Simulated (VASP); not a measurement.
Set up this calculation in VASP 6.6.1, as the native input.

```
Task                   : single point
Functional             : PBE
Potentials or basis    : VASP PAW PBE potentials, release 64 (Zn, S)
Cutoff                 : 520 eV
k mesh                 : 10 × 10 × 10
Occupations            : gaussian, width 0.01 eV
Spin                   : no spin polarisation
Dipole correction      : no
Further INCAR settings : ALGO = Normal; EDIFF = 1e-06; NBANDS = 16
```

The structure of ZnS lies in POSCAR:

```
ZnS
1.0
    0.0000000000      2.7034307514      2.7034307514
    2.7034307514      0.0000000000      2.7034307514
    2.7034307514      2.7034307514      0.0000000000
Zn S
1 1
Direct
    0.0000000000      0.0000000000      0.0000000000
    0.7500000000      0.7500000000      0.7500000000
```

One way to write it, as run:

INCAR

```
SYSTEM = ZnS
PREC     = Accurate       ! precision mode
ENCUT    = 520            ! plane-wave cutoff, eV
EDIFF    = 1E-6           ! SCF threshold, eV
ISMEAR   = 0              ! smearing method
SIGMA    = 0.01           ! smearing width, eV
LREAL    = .False.        ! projectors in reciprocal space
LASPH    = .True.         ! aspherical terms in the spheres
NELM     = 80             ! most SCF steps
ALGO     = Normal         ! electronic algorithm
ISIF     = 2              ! what is computed and relaxed
LWAVE    = .False.        ! write WAVECAR
LCHARG   = .False.        ! write CHGCAR
GGA      = PE             ! functional
NBANDS   = 16             ! bands
```

KPOINTS

```
Automatic mesh
0
Gamma
  10 10 10
  0 0 0
```

Potentials or basis: VASP PAW PBE potentials, release 64 (Zn, S).

Command:

```bash
$ cat potpaw_PBE.64/Zn/POTCAR potpaw_PBE.64/S/POTCAR > POTCAR
$ mpirun -np 1 vasp_std > vasp.out
```

Results of the run:

The pressure is 1.6 GPa and the band gap on the k mesh is 2.11 eV.

Wall time 21 s on 1 thread of Intel(R) Xeon(R) Platinum 8259CL CPU @ 2.50GHz (Skylake/Cascade Lake), with other jobs on the host, peak memory 0.17 GiB.
